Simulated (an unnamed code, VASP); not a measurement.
**Sr2CdAgC6N6: VASP beside the unnamed code**

INCAR

```
SYSTEM = Sr2CdAgC6N6
ALGO = Normal ; EDIFF = 1E-6
ENCUT = 520 ; GGA = PE
ISIF = 2 ; ISMEAR = 0
ISPIN = 2 ; LASPH = .True.
LCHARG = .False. ; LMAXMIX = 4
LORBIT = 11 ; LREAL = Auto
LWAVE = .False. ; MAGMOM = 0 0 0 1 0 0 0 0 0 0 0 0 0 0 0 0
NBANDS = 66 ; NELM = 150
PREC = Accurate ; SIGMA = 0.1
```

The input KPOINTS:

```
k-points
0
Gamma
  4 4 4
  0 0 0
```

File POSCAR:

```
Sr2CdAgC6N6
1.0
    0.0000000000      5.2910000000      5.2910000000
    5.2910000000      0.0000000000      5.2910000000
    5.2910000000      5.2910000000      0.0000000000
Sr Cd Ag C N
2 1 1 6 6
Direct
    0.2500000000      0.2500000000      0.2500000000
    0.7500000000      0.7500000000      0.7500000000
    0.0000000000      0.0000000000      0.0000000000
    0.5000000000      0.5000000000      0.5000000000
    0.8109053100      0.1890946900      0.1890946900
    0.1890946900      0.8109053100      0.1890946900
    0.1890946900      0.1890946900      0.8109053100
    0.1890946900      0.8109053100      0.8109053100
    0.8109053100      0.1890946900      0.8109053100
    0.8109053100      0.8109053100      0.1890946900
    0.7003402000      0.2996598000      0.2996598000
    0.2996598000      0.7003402000      0.2996598000
    0.2996598000      0.2996598000      0.7003402000
    0.2996598000      0.7003402000      0.7003402000
    0.7003402000      0.2996598000      0.7003402000
    0.7003402000      0.7003402000      0.2996598000
```

Input for the unnamed code:

```yaml
crystal:
  lattice:
    - [0.0, 5.291, 5.291]
    - [5.291, 0.0, 5.291]
    - [5.291, 5.291, 0.0]
  atoms:
    - { symbol: Sr, position: [0.25, 0.25, 0.25] }
    - { symbol: Sr, position: [0.75, 0.75, 0.75] }
    - { symbol: Cd, position: [0.0, 0.0, 0.0] }
    - { symbol: Ag, position: [0.5, 0.5, 0.5], spin: 1.0 }
    - { symbol: C, position: [0.81090531, 0.18909469, 0.18909469] }
    - { symbol: C, position: [0.18909469, 0.81090531, 0.18909469] }
    - { symbol: C, position: [0.18909469, 0.18909469, 0.81090531] }
    - { symbol: C, position: [0.18909469, 0.81090531, 0.81090531] }
    - { symbol: C, position: [0.81090531, 0.18909469, 0.81090531] }
    - { symbol: C, position: [0.81090531, 0.81090531, 0.18909469] }
    - { symbol: "N", position: [0.7003402, 0.2996598, 0.2996598] }
    - { symbol: "N", position: [0.2996598, 0.7003402, 0.2996598] }
    - { symbol: "N", position: [0.2996598, 0.2996598, 0.7003402] }
    - { symbol: "N", position: [0.2996598, 0.7003402, 0.7003402] }
    - { symbol: "N", position: [0.7003402, 0.2996598, 0.7003402] }
    - { symbol: "N", position: [0.7003402, 0.7003402, 0.2996598] }
basis:
  ecutwfc: 420
kpoints:
  mp_grid: { grid: [4, 4, 4] }
hamiltonian:
  xc: pbe
scf:
  occupations: { method: gaussian, width: 0.1 }
  lower_state_search: "off"
output:
  forces: true
  stress: true
  eigenvalues: true
  populations: true
magnetization:
  spin_polarized: true
```

Alike in both runs: task single point; functional PBE; k mesh 4 × 4 × 4; occupations gaussian, width 0.1 eV; collinear spin.

```csv
,VASP,unnamed code
version,VASP 6.6.1,unnamed code
potentials or method,"VASP PAW PBE potentials, release 64 (Sr_sv, Cd, Ag, C, N)","scalar-relativistic, plane waves, PAW"
plane-wave cutoff (eV),520,420
valence electrons in the cell,97,113
```

VASP gave:

```
gap on the k mesh at the Fermi level (eV) : none
pressure (GPa)                            : 19.7
rms of the force components (eV/Å)        : 1.613
net moment per atom (μB)                  : 0.00
```

Which values does the unnamed code return?

gap on the k mesh at the Fermi level (eV): none; pressure (GPa): 19.1; rms of the force components (eV/Å): 1.737; net moment per atom (μB): 0.00.

Atom by atom the forces differ by 0.165 eV/Å (rms over components). A gap of «none» marks a metal or a gap that the smearing closes. VASP's potentials hold 97 valence electrons a cell and the unnamed code's 113, so a difference there can come from the potentials and not from the codes. The unnamed code's warnings: seeded moment not kept.

Noted on VASP's run: the standard files for N, O and F lose accuracy on very short bonds.

Cost of the runs:

|  | VASP | unnamed code |
| --- | --- | --- |
| wall time | not given | 100 s |
| run on | 1 core | 1 thread |
| processor | Intel Xeon Platinum 8488C (Sapphire Rapids) | Arm Neoverse N1 |
| launch command | `mpirun -np 1 vasp_std > vasp.out` | `dft run input.yaml --threads 1 --pin off --max-ram 2560MiB --backend cpu --events-out ev --progress --plain --runs-dir out` |

Each run was timed once on a host shared with other jobs, which can slow it. A run may also have computed things that aren't shown. The unnamed code was a development build.
